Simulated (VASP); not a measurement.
## Hf: single point with PBEsol

Hf:

```
Hf
1.0
     3.16060    0.00000    0.00000
    -1.58030    2.73716    0.00000
     0.00000    0.00000    4.99514
Hf
2
Direct
  0.33333 0.66667 0.25000
  0.66667 0.33333 0.75000
```

- Program: VASP 6.6.1
- Task: single point
- Functional: PBEsol
- Potentials or basis: VASP PAW PBE potentials, release 64 (Hf_pv)
- Cutoff: 500 eV
- k mesh: 15 × 15 × 8
- Occupations: gaussian, width 0.1 eV
- Spin: no spin polarisation
- Dipole correction: no
- Further INCAR settings: ALGO = Normal; EDIFF = 1e-06; NBANDS = 17

```json
{
  "Pressure": "-0.4 GPa",
  "Band gap on the k mesh": "zero (bands 10 and 11 overlap by 1.61 eV)"
}
```

Stress tensor (GPa, compression positive):
```
-0.35  0.00  0.00
 0.00 -0.35  0.00
 0.00  0.00 -0.44
```

Levels at points of the mesh, in eV from the Fermi level:
| k point | band 8 | band 9 | band 10 | band 11 | band 12 | band 13 |
| --- | --- | --- | --- | --- | --- | --- |
| (0.00, 0.00, 0.00) | -3.83 | 0.80 | 1.17 | 1.17 | 1.47 | 2.03 |
| (0.00, 0.00, 0.50) | -5.46 | 0.13 | 0.13 | 1.05 | 1.05 | 1.05 |

Run time: 44 s on 1 thread of Intel(R) Xeon(R) Processor (Emerald Rapids), with other jobs on the host, peak memory 0.21 GiB.

Caveat: the PAW data sets were made with another functional, which shifts forces and pressure a little; spin-orbit coupling is left out, which moves the levels of the heavy elements.
